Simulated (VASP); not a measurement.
**CrC2: single point with PBE**

Crystal: CrC2.

```
Cr C
1.0
     2.01396    1.16276    1.74337
    -2.01396    1.16276    1.74337
     0.00000   -2.32552    1.74337
Cr C
1 2
Direct
  0.00000 0.00000 0.00000
  0.62909 0.62909 0.62909
  0.37091 0.37091 0.37091
```

The cell was generated, and may not be a known phase.

```yaml
Program: VASP 6.6.1
Task: single point
Functional: PBE
Potentials_or_basis: VASP PAW PBE potentials, release 64 (Cr_pv, C)
Cutoff: 600 eV
k_mesh: 6 × 6 × 6
Occupations: gaussian, width 0.2 eV
Spin: collinear spin, ferromagnetic start
Starting_moments: "[3.0, 0.0, 0.0] μB"
Dipole_correction: no
Further_INCAR_settings: ALGO = Normal; EDIFF = 1e-06; NBANDS = 21
```

The pressure is -0.2 GPa, the largest force is 0.036 eV/Å and the band gap on the k mesh is zero (filled and empty bands overlap). The net moment is 0.00 μB per cell. The valence electrons inside the program's atomic spheres are Cr 10.97; C 2.46.

Forces on the atoms (eV/Å):
```
Cr   0.000  0.000  0.000
C    0.000  0.000  0.036
C    0.000  0.000 -0.036
```

Stress tensor (GPa, compression positive):
```
-0.33  0.00  0.00
 0.00 -0.33  0.00
 0.00  0.00  0.16
```

Levels at points of the mesh, in eV from the Fermi level:
Spin up:
```tsv
k point	band 8	band 9	band 10	band 11	band 12	band 13
(0.00, 0.00, 0.00)	-4.16	-1.85	-1.85	0.13	0.13	0.33
(0.50, 0.00, 0.00)	-3.14	-1.89	0.12	0.29	0.93	2.28
(0.50, 0.50, 0.00)	-3.25	-1.15	-0.83	-0.50	0.97	2.15
(0.50, 0.50, 0.50)	-4.16	0.76	0.76	1.03	1.03	2.42
```
Spin down:
```tsv
k point	band 7	band 8	band 9	band 10	band 11	band 12	band 13	band 14
(0.00, 0.00, 0.00)	-4.16	-4.16	-1.85	-1.85	0.13	0.13	0.33	3.97
(0.50, 0.00, 0.00)	-4.12	-3.14	-1.89	0.12	0.29	0.93	2.28	3.34
(0.50, 0.50, 0.00)	-6.36	-3.25	-1.15	-0.83	-0.50	0.97	2.15	4.49
(0.50, 0.50, 0.50)	-7.70	-4.16	0.76	0.76	1.03	1.03	2.42	2.42
```

It took 42 s on 1 thread of Intel Xeon 8481C, on a shared host, peak memory 0.16 GiB.

Caveat: the k points lie up to 0.36 Å⁻¹ apart, too coarse for converged energies and pressures of a metal; an empty level that is flat over the whole mesh can mark a ghost state of the potentials, or a narrow d or f band; the moments typed at the start vanished in this run.
